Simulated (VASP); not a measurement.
Input of a VASP 6.6.1 run:

The input INCAR:

```
PREC     = Accurate       # precision mode
ENCUT    = 500            # plane-wave cutoff, eV
EDIFF    = 1E-6           # SCF threshold, eV
ISMEAR   = 0              # smearing method
SIGMA    = 0.2            # smearing width, eV
LREAL    = False          # projectors in reciprocal space
LASPH    = True           # aspherical terms in the spheres
NELM     = 120            # most SCF steps
ALGO     = Normal         # electronic algorithm
ISIF     = 2              # what is computed and relaxed
LWAVE    = False          # write WAVECAR
LCHARG   = False          # write CHGCAR
GGA      = PE             # functional
NBANDS   = 51             # bands
GGA_COMPAT= False
```

KPOINTS

```
regular mesh
0
Gamma
  4 4 3
```

Contents of POSCAR:

```
SiPdRu5
1.0
    5.0414536672      0.0000000000      0.0000000000
   -2.5207268336      4.3660269478      0.0000000000
    0.0000000000      0.0000000000      4.6605011007
Si Ru Pd
1 5 1
Direct
    0.0000000000      0.0000000000      0.0000000000
    0.5000000000      0.0000000000      0.0000000000
    0.0000000000      0.5000000000      0.0000000000
    0.5000000000      0.5000000000      0.0000000000
    0.3333333333      0.6666666667      0.5000000000
    0.6666666667      0.3333333333      0.5000000000
    0.0000000000      0.0000000000      0.5000000000
```

Potentials or basis: VASP PAW PBE potentials, release 64 (Si, Ru_pv, Pd).

Command:

```sh
$ cat potpaw_PBE.64/Si/POTCAR potpaw_PBE.64/Ru_pv/POTCAR potpaw_PBE.64/Pd/POTCAR > POTCAR
$ mpirun -np 1 vasp_std > vasp.out
```

(1) Predict the pressure.

(2) What does it give for the band gap on the k mesh?

Answers

(1) 0.4 GPa.

(2) zero (bands 42 and 43 overlap by 0.53 eV).

Caveat: the k points lie up to 0.45 Å⁻¹ apart, too coarse for converged energies and pressures of a metal.

Time and hardware: the PBE single point behind this (7 atoms in its input) took 49 s (wall time) on one MPI rank of Intel Xeon 8481C. The host was shared, so the time is rough.
